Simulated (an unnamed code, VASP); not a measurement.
**One calculation of InSb, two programs**

File POSCAR:

```
InSb
1.0
    0.0327951302      3.2795130175      3.2795130175
    3.2795130175      0.0327951302      3.2795130175
    3.2795130175      3.2795130175      0.0327951302
In Sb
1 1
Direct
    0.0007748640      0.0007748640      0.0007748640
    0.2492251360      0.2492251360      0.2492251360
```

File INCAR.step1:

```
PREC = Accurate ; ENCUT = 520
EDIFF = 1E-5 ; ISMEAR = -1
SIGMA = 0.02 ; LREAL = F
LASPH = T ; NELM = 80
ALGO = Normal ; ISIF = 2
LWAVE = T ; LCHARG = F
NBANDS = 16 ; GGA = PE
```

The input INCAR.step2:

```
PREC = Accurate ; ENCUT = 520
EDIFF = 1E-7 ; ISMEAR = -1
SIGMA = 0.02 ; LREAL = F
LASPH = T ; NELM = 80
ALGO = Normal ; ISIF = 2
LWAVE = F ; LCHARG = F
GGA = PE ; LHFCALC = T
HFSCREEN = 0.2079 ; PRECFOCK = Normal
NBANDS = 16 ; ISTART = 1
```

The input KPOINTS:

```
Automatic mesh
0
Gamma
  4 4 4
```

Input for the unnamed code:

```yaml
crystal:
  lattice:
    - [0.0327951302, 3.2795130175, 3.2795130175]
    - [3.2795130175, 0.0327951302, 3.2795130175]
    - [3.2795130175, 3.2795130175, 0.0327951302]
  atoms:
    - { symbol: In, position: [0.000774864, 0.000774864, 0.000774864] }
    - { symbol: Sb, position: [0.249225136, 0.249225136, 0.249225136] }
kpoints:
  mp_grid: { grid: [4, 4, 4] }
  band_path:
    path:
      - [0.0, 0.0, 0.0]
      - [-0.5, -0.5, 0.0]
      - [-0.375, -0.375, 0.25]
      - [-0.375, 0.0, 0.375]
      - [0.0, 0.0, 0.5]
      - [-0.5, -0.25, 0.25]
      - [-0.014486, -0.014486, -0.014486]
    npoints: 1
hamiltonian:
  xc: hse06
scf:
  occupations: { method: fermi_dirac, width: 0.02 }
  n_extra_bands: 4
output:
  forces: true
  stress: true
  eigenvalues: true
```

Change from the starting cell: epitaxial_111 strain -1.0%.

Alike in both runs: task single point; functional HSE06; k mesh 4 × 4 × 4; occupations fermi-dirac, width 0.02 eV; no spin polarisation.

```csv
,VASP,unnamed code
version,VASP 6.6.1,unnamed code
potentials or method,"VASP PAW PBE potentials, release 64 (In_d, Sb)","plane waves, PAW"
plane-wave cutoff (eV),520,420
valence electrons in the cell,18,28
```

The unnamed code gave:

```
pressure (GPa)                                                : 0.6
traceless stress, the component that is largest in VASP (GPa) : -0.30
rms of the force components (eV/Å)                            : 0.003
```

Question: Which values does VASP return?

Answer: Pressure (GPa): 0.1; traceless stress, the component that is largest in VASP (GPa): -0.31; rms of the force components (eV/Å): 0.005.

Atom by atom the forces differ by 0.002 eV/Å (rms over components). VASP's potentials hold 18 valence electrons a cell and the unnamed code's 28, so a difference there can come from the potentials and not from the codes. The unnamed code's warnings: stress exchange threshold loose, stress scf threshold loose.

Neither program's run includes spin-orbit coupling.

Cost of the runs:

- unnamed code: 19 s of wall time on 1 NVIDIA H100 GPU, with 2 threads of an AMD EPYC 7R13 (Zen 3).

Each run was timed once on a host shared with other jobs, which can slow it. A time includes anything else that the run computed. The unnamed code was a development build. These times show the scale of the cost.
